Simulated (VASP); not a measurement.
# TaF3 (P1) in VASP: a series of runs

TaF3 is run at these levels: PBE; tasks: single point.

Everything below comes from runs of VASP 6.6.1. Logs are shortened: lines on timing, memory, paths and dates and some standing lists are left out, and cuts for length are marked.

## (1) The cell of the first run

The typed cell holds 4 atoms: a = 3.901 Å, b = 3.901 Å, c = 3.901 Å, α = 90.00°, β = 90.00°, γ = 90.00°.

## (2) Single point, PBE

Contents of INCAR:

```
PREC = Accurate
ENCUT = 600
EDIFF = 1E-6
ISMEAR = -1
SIGMA = 0.1
LREAL = False
LASPH = True
NELM = 120
ALGO = Normal
ISIF = 2
LWAVE = False
LCHARG = False
GGA = PE
NBANDS = 24
GGA_COMPAT = False
```

Contents of KPOINTS:

```
Automatic mesh
0
Gamma
  3 3 3
```

Contents of POSCAR:

```
TaF3
1.0
    3.9012000000      0.0000000000      0.0000000000
    0.0000000000      3.9012000000      0.0000000000
    0.0000000000      0.0000000000      3.9012000000
Ta F
1 3
Direct
   -0.0007119369      0.0000827079      0.0002714107
    0.5044414513      0.0004053054      0.0004832353
   -0.0021257509      0.4975581969     -0.0030824912
    0.0044650415      0.0012487601      0.5000142403
```

Potentials or basis: VASP PAW PBE potentials, release 64 (Ta_pv, F).

Started as:

```sh
$ cat potpaw_PBE.64/Ta_pv/POTCAR potpaw_PBE.64/F/POTCAR > POTCAR
$ mpirun -np 1 vasp_std > vasp.out
```

OUTCAR:

```text
PREC = Accurate
   ENCUT = 600
   EDIFF = 1E-6
   ISMEAR = -1
   LREAL = False
   LASPH = True
   NELM = 120
   ISIF = 2
   GGA = PE

 ion  position               nearest neighbor table
   1  0.999  0.000  0.000-   2 1.93   3 1.94   4 1.95   4 1.95   3 1.96   2 1.97
   2  0.504  0.000  0.000-   1 1.93   1 1.97
   3  0.998  0.498  0.997-   1 1.94   1 1.96
   4  0.004  0.001  0.500-   1 1.95   1 1.95

  LATTYP: Found a simple cubic cell.
 ALAT       =     3.9012000000

  Lattice vectors:

 A1 = (   3.9012000000,   0.0000000000,   0.0000000000)
 A2 = (   0.0000000000,   3.9012000000,   0.0000000000)
 A3 = (   0.0000000000,   0.0000000000,   3.9012000000)

Analysis of symmetry for initial positions (statically):
=====================================================================
 Subroutine PRICEL returns:
 Original cell was already a primitive cell.

 Routine SETGRP: Setting up the symmetry group for a
 simple cubic supercell.

 Subroutine GETGRP returns: Found  1 space group operations
 (whereof  1 operations were pure point group operations)
 out of a pool of 48 trial point group operations.

The static configuration has the point symmetry C_1 .

Analysis of symmetry for dynamics (positions and initial velocities):
=====================================================================
 Subroutine PRICEL returns:
 Original cell was already a primitive cell.

 Routine SETGRP: Setting up the symmetry group for a
 simple cubic supercell.

 Subroutine GETGRP returns: Found  1 space group operations
 (whereof  1 operations were pure point group operations)
 out of a pool of 48 trial point group operations.

The dynamic configuration has the point symmetry C_1 .

 Subroutine INISYM returns: Found  1 space group operations
 (whereof  1 operations are pure point group operations),
 and found     1 'primitive' translations

----------------------------------------------------------------------------------------

                                     Primitive cell

  volume of cell :      59.3738

  direct lattice vectors                    reciprocal lattice vectors
     3.901200000  0.000000000  0.000000000     0.256331385  0.000000000  0.000000000
     0.000000000  3.901200000  0.000000000     0.000000000  0.256331385  0.000000000
     0.000000000  0.000000000  3.901200000     0.000000000  0.000000000  0.256331385

  length of vectors
     3.901200000  3.901200000  3.901200000     0.256331385  0.256331385  0.256331385

  position of ions in fractional coordinates (direct lattice)
     0.999288063  0.000082708  0.000271411
     0.504441451  0.000405305  0.000483235
     0.997874249  0.497558197  0.996917509
     0.004465041  0.001248760  0.500014240

  ion indices of the primitive-cell ions
   primitive index   ion index
                 1           1
                 2           2
                 3           3
                 4           4

----------------------------------------------------------------------------------------

 KPOINTS: Automatic mesh

Automatic generation of k-mesh.
 Grid dimensions read from file:
 generate k-points for:    3    3    3

 Generating k-lattice:

  Cartesian coordinates                     Fractional coordinates (reciprocal lattice)
     0.085443795  0.000000000  0.000000000     0.333333333  0.000000000  0.000000000
     0.000000000  0.085443795  0.000000000     0.000000000  0.333333333  0.000000000
     0.000000000  0.000000000  0.085443795     0.000000000  0.000000000  0.333333333

  Length of vectors
     0.085443795  0.085443795  0.085443795

  Shift w.r.t. Gamma in fractional coordinates (k-lattice)
     0.000000000  0.000000000  0.000000000

 Subroutine IBZKPT returns following result:
 ===========================================

 Found     14 irreducible k-points:

 Following reciprocal coordinates:
            Coordinates               Weight
  0.000000  0.000000  0.000000      1.000000
  0.333333  0.000000  0.000000      2.000000
  0.000000  0.333333  0.000000      2.000000
  0.000000  0.000000  0.333333      2.000000
  0.333333  0.333333  0.000000      2.000000
  0.000000  0.333333  0.333333      2.000000
  0.333333  0.000000  0.333333      2.000000
 -0.333333  0.333333  0.000000      2.000000
 -0.333333  0.000000  0.333333      2.000000
  0.000000 -0.333333  0.333333      2.000000
  0.333333  0.333333  0.333333      2.000000
 -0.333333  0.333333  0.333333      2.000000
 -0.333333 -0.333333  0.333333      2.000000
  0.333333 -0.333333  0.333333      2.000000
   k-points           NKPTS =     14   k-points in BZ     NKDIM =     14   number of bands    NBANDS=     24
   number of dos      NEDOS =    301   number of ions     NIONS =      4
   total plane-waves  NPLWV =  32768
   dimension x,y,z NGX =    32 NGY =   32 NGZ =   32
   dimension x,y,z NGXF=    64 NGYF=   64 NGZF=   64
   ions per type =               1   3
   NGX,Y,Z   is equivalent  to a cutoff of  13.64, 13.64, 13.64 a.u.
   NGXF,Y,Z  is equivalent  to a cutoff of  27.27, 27.27, 27.27 a.u.
 SYSTEM =  unknown system
   PREC   = accura    normal or accurate (medium, high low for compatibility)
   ISTART =      0    job   : 0-new  1-cont  2-samecut
   ICHARG =      2    charge: 1-file 2-atom 10-const
   ISPIN  =      1    spin polarized calculation?
   LNONCOLLINEAR =      F non collinear calculations
   LSORBIT =      F    spin-orbit coupling
   LASPH  =      T    aspherical Exc in radial PAW
   ENCUT  =  600.0 eV  44.10 Ry    6.64 a.u.   7.79  7.79  7.79*2*pi/ulx,y,z
   NELM   =    120;   NELMIN=  2; NELMDL= -5     # of ELM steps
   EDIFF  = 0.1E-05   stopping-criterion for ELM
   LREAL  =      F    real-space projection
   EDIFFG = 0.1E-04   stopping-criterion for IOM
   NSW    =      0    number of steps for IOM
   IBRION =     -1    ionic relax: 0-MD 1-quasi-New 2-CG
   NFREE  =      0    steps in history (QN), initial steepest desc. (CG)
   ISIF   =      2    stress and relaxation
   ISYM   =      2    0-nonsym 1-usesym 2-fastsym
   POTIM  = 0.5000    time-step for ionic-motion
   TEBEG  =    0.0;   TEEND  =   0.0 temperature during run
   PSTRESS=    0.0 pullay stress
   NELECT =      32.0000    total number of electrons
   NUPDOWN=      -1.0000    fix difference up-down
   EMIN   =  10.00;   EMAX   =-10.00  energy-range for DOS
   EFERMI =   0.00;   METHOD = LEGACY
   ISMEAR =    -1;   SIGMA  =   0.10  broadening in eV -4-tet -1-fermi 0-gaus
   EFERMI_NEDOS =   21; number of points for ismear=-14 and -15
   IALGO  =     38    algorithm
   IMIX   =      4    mixing-type and parameters
     AMIX     =   0.40;   BMIX     =  1.00
     AMIX_MAG =   1.60;   BMIX_MAG =  1.00
  volume/ion in A,a.u.               =      14.84       100.17
  Fermi-wavevector in a.u.,A,eV,Ry     =   1.332273  2.517631 24.149685  1.774952
  Thomas-Fermi vector in A             =   2.461221
   LORBIT       =      0    0 simple, 1 ext, 2 COOP (PROOUT), +10 PAW based schemes
   GGA     = PE    functional components
   LHFCALC =     F    Hartree Fock is set to
   AEXX    =    0.0000 exact exchange contribution
   IVDW    =     0    specifies the selected vdW correction
   LEPSILON=     F    determine dielectric tensor
   LRPA    =     F    only Hartree local field effects (RPA)
 non-spin polarized calculation
  energy-cutoff  :      600.00
  volume of cell :       59.37
 maximum number of plane-waves:      2003
   NGX = 15   NGY = 15   NGZ = 15

 number of electron      31.9999979 magnetization

 Free energy of the ion-electron system (eV)
  ---------------------------------------------------
  ext. energy  EPLUGINS =         0.00000000
  ---------------------------------------------------
  free energy    TOTEN  =       -25.95475848 eV

  energy without entropy =      -25.77419603  energy(sigma->0) =      -25.86447726

 E-fermi :   4.9206     XC(G=0):  -9.0573

 val. band max:        4.8873888116   @ k =   0.3333   0.0000   0.0000
 cond. band min:       4.9314544177   @ k =  -0.3333   0.0000   0.3333
 fundamental gap:      0.0440656061
 Fermi energy:         4.9205576839

 k-point     1 :       0.0000    0.0000    0.0000
  band No.  band energies     occupation
      1     -32.1791      2.00000
      2     -32.1740      2.00000
      3     -32.1733      2.00000
      4     -24.1167      2.00000
      5     -23.7899      2.00000
      6     -23.7866      2.00000
[... 16 lines left out ...]
     23      13.5932      0.00000
     24      13.8809      0.00000

 k-point     2 :       0.3333    0.0000    0.0000
  band No.  band energies     occupation
      1     -32.4629      2.00000
      2     -32.1696      2.00000
      3     -32.1689      2.00000
      4     -24.0055      2.00000
      5     -23.7817      2.00000
      6     -22.9832      2.00000
[... 16 lines left out ...]
     23      14.3535      0.00000
     24      14.7771      0.00000

 k-point     3 :       0.0000    0.3333    0.0000
  band No.  band energies     occupation
      1     -32.4574      2.00000
      2     -32.1746      2.00000
      3     -32.1693      2.00000
      4     -24.0086      2.00000
      5     -23.7841      2.00000
      6     -22.9779      2.00000
[... 16 lines left out ...]
     23      14.3536      0.00000
     24      14.7473      0.00000

 k-point     4 :       0.0000    0.0000    0.3333
  band No.  band energies     occupation
      1     -32.4576      2.00000
      2     -32.1746      2.00000
      3     -32.1691      2.00000
      4     -24.0076      2.00000
      5     -23.7843      2.00000
      6     -22.9789      2.00000
[... 16 lines left out ...]
     23      14.3511      0.00000
     24      14.7759      0.00000

 k-point     5 :       0.3333    0.3333    0.0000
  band No.  band energies     occupation
      1     -32.4581      2.00000
      2     -32.4524      2.00000
      3     -32.1649      2.00000
      4     -23.8926      2.00000
      5     -23.0044      2.00000
      6     -22.9522      2.00000
[... 16 lines left out ...]
     23      11.5805      0.00000
     24      14.1320      0.00000

 k-point     6 :       0.0000    0.3333    0.3333
  band No.  band energies     occupation
      1     -32.4538      2.00000
      2     -32.4514      2.00000
      3     -32.1702      2.00000
      4     -23.8973      2.00000
      5     -23.0022      2.00000
      6     -22.9501      2.00000
[... 16 lines left out ...]
     23      11.5790      0.00000
     24      14.1325      0.00000

 k-point     7 :       0.3333    0.0000    0.3333
  band No.  band energies     occupation
      1     -32.4583      2.00000
      2     -32.4523      2.00000
      3     -32.1647      2.00000
      4     -23.8918      2.00000
      5     -23.0050      2.00000
      6     -22.9526      2.00000
[... 16 lines left out ...]
     23      11.5821      0.00000
     24      14.1348      0.00000

 k-point     8 :      -0.3333    0.3333    0.0000
  band No.  band energies     occupation
      1     -32.4581      2.00000
      2     -32.4524      2.00000
      3     -32.1649      2.00000
      4     -23.8926      2.00000
      5     -23.0043      2.00000
      6     -22.9523      2.00000
[... 16 lines left out ...]
     23      11.5822      0.00000
     24      14.1317      0.00000

 k-point     9 :      -0.3333    0.0000    0.3333
  band No.  band energies     occupation
      1     -32.4584      2.00000
      2     -32.4523      2.00000
      3     -32.1647      2.00000
      4     -23.8918      2.00000
      5     -23.0050      2.00000
      6     -22.9526      2.00000
[... 16 lines left out ...]
     23      11.5805      0.00000
     24      14.1337      0.00000

 k-point    10 :       0.0000   -0.3333    0.3333
  band No.  band energies     occupation
      1     -32.4537      2.00000
      2     -32.4515      2.00000
      3     -32.1702      2.00000
      4     -23.8973      2.00000
      5     -23.0022      2.00000
      6     -22.9501      2.00000
[... 16 lines left out ...]
     23      11.5777      0.00000
     24      14.1334      0.00000

 k-point    11 :       0.3333    0.3333    0.3333
  band No.  band energies     occupation
      1     -32.4536      2.00000
      2     -32.4484      2.00000
      3     -32.4464      2.00000
      4     -23.0355      2.00000
      5     -22.9485      2.00000
      6     -22.9454      2.00000
[... 16 lines left out ...]
     23      12.0960      0.00000
     24      12.1004      0.00000

 k-point    12 :      -0.3333    0.3333    0.3333
  band No.  band energies     occupation
      1     -32.4535      2.00000
      2     -32.4488      2.00000
      3     -32.4461      2.00000
      4     -23.0354      2.00000
      5     -22.9487      2.00000
      6     -22.9453      2.00000
[... 16 lines left out ...]
     23      12.0934      0.00000
     24      12.1034      0.00000

 k-point    13 :      -0.3333   -0.3333    0.3333
  band No.  band energies     occupation
      1     -32.4536      2.00000
      2     -32.4487      2.00000
      3     -32.4463      2.00000
      4     -23.0355      2.00000
      5     -22.9486      2.00000
      6     -22.9453      2.00000
[... 16 lines left out ...]
     23      12.0930      0.00000
     24      12.1026      0.00000

 k-point    14 :       0.3333   -0.3333    0.3333
  band No.  band energies     occupation
      1     -32.4536      2.00000
      2     -32.4484      2.00000
      3     -32.4465      2.00000
      4     -23.0354      2.00000
      5     -22.9486      2.00000
      6     -22.9454      2.00000
[... 16 lines left out ...]
     23      12.0944      0.00000
     24      12.1021      0.00000

------------------------ aborting loop because EDIFF is reached ----------------------------------------

  FORCE on cell =-STRESS in cart. coord.  units (eV):
  Direction    XX          YY          ZZ          XY          YZ          ZX
  --------------------------------------------------------------------------------------
  -------------------------------------------------------------------------------------
  Total       10.0604817     10.0370042     10.0174858     -0.0016711     -0.0031777     -0.0005140
  in kB      271.4780434    270.8445120    270.3178168     -0.0450950     -0.0857492     -0.0138711
  external PRESSURE =     270.8801241 kB  Pullay stress =       0.0000000 kB

 VOLUME and BASIS-vectors are now :
 -----------------------------------------------------------------------------
  energy-cutoff  :      600.00
  volume of cell :       59.37
      direct lattice vectors                 reciprocal lattice vectors
     3.901200000  0.000000000  0.000000000     0.256331385  0.000000000  0.000000000
     0.000000000  3.901200000  0.000000000     0.000000000  0.256331385  0.000000000
     0.000000000  0.000000000  3.901200000     0.000000000  0.000000000  0.256331385

 POSITION                                       TOTAL-FORCE (eV/Angst)
 -----------------------------------------------------------------------------------
      3.89842      0.00032      0.00106         0.774695     -0.344671     -0.069289
      1.96793      0.00158      0.00189        -0.735251     -0.003852      0.001028
      3.89291      1.94107      3.88917         0.007963      0.359425      0.031298
      0.01742      0.00487      1.95066        -0.047408     -0.010902      0.036963
 -----------------------------------------------------------------------------------
    total drift:                                0.001605     -0.000436     -0.000725

  FREE ENERGIE OF THE ION-ELECTRON SYSTEM (eV)
  ---------------------------------------------------
  free  energy   TOTEN  =       -25.9547584810 eV

  energy  without entropy=      -25.7741960318  energy(sigma->0) =      -25.86447726
```

Wall time 18 s (1 thread of Intel Xeon 6975P-C (Granite Rapids), shared host); peak memory 0.18 GiB.

What came out:

| Property | Result |
| --- | --- |
| Free energy | -25.9548 eV |
| Pressure | 27.1 GPa |
| Largest force | 0.851 eV/Å |
| Band gap on the k mesh | zero (band 16 reaches 5.88 eV, above the bottom of band 17 at 3.68 eV) |

Forces on the atoms (eV/Å):
```
Ta   0.775 -0.345 -0.069
F   -0.735 -0.004  0.001
F    0.008  0.359  0.031
F   -0.047 -0.011  0.037
```

Stress tensor (GPa, compression positive):
```
27.15  0.00  0.00
 0.00 27.08 -0.01
 0.00 -0.01 27.03
```

Caveat: the k points lie up to 0.54 Å⁻¹ apart; spin-orbit coupling is left out, which moves the levels of the heavy elements.

## (3) Single point, PBE

Contents of INCAR:

```
ALGO     = Normal         # electronic algorithm
EDIFF    = 1E-6           # SCF threshold, eV
ENCUT    = 600            # plane-wave cutoff, eV
GGA      = PE             # functional
GGA_COMPAT= F            
ISIF     = 2              # what is computed and relaxed
ISMEAR   = -1             # smearing method
LASPH    = T              # aspherical terms in the spheres
LCHARG   = F              # write CHGCAR
LREAL    = F              # projectors in reciprocal space
LWAVE    = F              # write WAVECAR
NBANDS   = 24             # bands
NELM     = 120            # most SCF steps
PREC     = Accurate       # precision mode
SIGMA    = 0.1            # smearing width, eV
```

Contents of KPOINTS:

```
k-points
0
Gamma
  3 3 3
```

Contents of POSCAR:

```
TaF3
1.0
    3.9012000000      0.0000000000      0.0000000000
    0.0000000000      3.9012000000      0.0000000000
    0.0000000000      0.0000000000      3.9012000000
Ta F
1 3
Direct
   -0.0010551932      0.0001184355      0.0004059509
    0.5065475379      0.0006073165      0.0007249570
   -0.0031871600      0.4963933783     -0.0046184910
    0.0066896321      0.0018712946      0.5000271125
```

Potentials or basis: VASP PAW PBE potentials, release 64 (Ta_pv, F).

Started as:

```sh
$ cat potpaw_PBE.64/Ta_pv/POTCAR potpaw_PBE.64/F/POTCAR > POTCAR
$ mpirun -np 1 vasp_std > vasp.out
```

It took 20 s on 1 thread of Intel Xeon 6975P-C (Granite Rapids), shared host; peak memory 0.18 GiB.

It converged, with:

```yaml
Free_energy: -25.9430 eV
Pressure: 27.2 GPa
Largest_force: 1.257 eV/Å
Band_gap_on_the_k_mesh: zero (band 16 reaches 5.88 eV, above the bottom of band 17 at 3.68 eV)
```

Forces in eV/Å, atoms in the order of the input:
```
Ta   1.145 -0.509 -0.103
F   -1.087 -0.006  0.001
F    0.012  0.531  0.047
F   -0.070 -0.016  0.054
```

Stress tensor (GPa, compression positive):
```
27.30 -0.01  0.00
-0.01 27.17 -0.02
 0.00 -0.02 27.05
```

Levels at points of the mesh, in eV from the Fermi level:
```tsv
k point	band 13	band 14	band 15	band 16	band 17	band 18
(0.00, 0.00, 0.00)	-9.15	-9.15	-9.15	-1.24	-1.24	-1.23
```

Caveat: the k points lie up to 0.54 Å⁻¹ apart; spin-orbit coupling is left out, which moves the levels of the heavy elements; forces of over 1 eV/Å act on the atoms, so gaps and moduli don't describe the material at rest.

(Part 1 of 2 ends here.)
